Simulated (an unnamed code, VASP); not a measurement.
One calculation of In2BiP, two programs

File INCAR:

```
  ALGO = Normal
  EDIFF = 1E-6
  ENCUT = 520
  GGA = PE
  ISIF = 2
  ISMEAR = -1
  LASPH = T
  LCHARG = T
  LELF = T
  LREAL = F
  LVHAR = T
  LWAVE = F
  NBANDS = 56
  NELM = 80
  PREC = Accurate
  SIGMA = 0.02
```

File KPOINTS:

```
k-points
0
Gamma
  6 6 2
```

POSCAR

```
In2BiP
1.0
    4.4252025373      0.0000000000      0.0000000000
    0.0000000000      4.4252025373      0.0000000000
    0.0000000000      0.0000000000     12.5735121025
P In Bi
2 4 2
Direct
    0.5000000000      0.0000000000      0.1074525004
    0.0000000000      0.5000000000      0.8925474996
    0.5000000000      0.5000000000      0.0000000000
    0.0000000000      0.0000000000      0.7841742497
    0.5000000000      0.5000000000      0.5000000000
    0.0000000000      0.0000000000      0.2158257503
    0.5000000000      0.0000000000      0.6416566776
    0.0000000000      0.5000000000      0.3583433224
```

Input for the unnamed code:

```yaml
crystal:
  lattice:
    - [4.4252025373, 0.0, 0.0]
    - [0.0, 4.4252025373, 0.0]
    - [0.0, 0.0, 12.5735121025]
  atoms:
    - { symbol: P, position: [0.5, 0.0, 0.1074525004] }
    - { symbol: In, position: [0.5, 0.5, 0.0] }
    - { symbol: P, position: [0.0, 0.5, 0.8925474996] }
    - { symbol: In, position: [0.0, 0.0, 0.7841742497] }
    - { symbol: Bi, position: [0.5, 0.0, 0.6416566776] }
    - { symbol: In, position: [0.5, 0.5, 0.5] }
    - { symbol: Bi, position: [0.0, 0.5, 0.3583433224] }
    - { symbol: In, position: [0.0, 0.0, 0.2158257503] }
kpoints:
  mp_grid: { grid: [6, 6, 2] }
hamiltonian:
  xc: pbe
scf:
  occupations: { method: fermi_dirac, width: 0.02 }
  n_extra_bands: 6
output:
  forces: true
  stress: true
  eigenvalues: true
```

Alike in both runs: task single point; functional PBE; k mesh 6 × 6 × 2; occupations fermi-dirac, width 0.02 eV; no spin polarisation.

|  | VASP | unnamed code |
| --- | --- | --- |
| version | VASP 6.6.1 | unnamed code |
| potentials or method | VASP PAW PBE potentials, release 64 (P, In_d, Bi_d) | plane waves, PAW |
| plane-wave cutoff (eV) | 520 | 420 |
| valence electrons in the cell | 92 | 92 |

```tsv
	VASP	unnamed code	unnamed code less VASP
pressure (GPa)	2.9	3.0	+0.05
rms of the force components (eV/Å)	0.008	0.008	0.0000
```

With one functional, cell and mesh, what is left measures potentials, basis and numerics.

Neither program's run includes spin-orbit coupling.

Run times:

|  | unnamed code | VASP |
| --- | --- | --- |
| wall time | 9.9 s | not given |
| run on | 2 threads | 1 core |
| processor | Arm Neoverse V2 | Intel Xeon 8259CL |
| launch command | `dft run input.yaml --threads 2 --pin off --max-ram 3686MiB --backend cpu --events-out ev --progress --plain --runs-dir out` | `mpirun -np 1 vasp_std > vasp.out` |

Each run was timed once on a host shared with other jobs, which can slow it. A time includes anything else that the run computed. The unnamed code was a development build. These times show the scale of the cost.
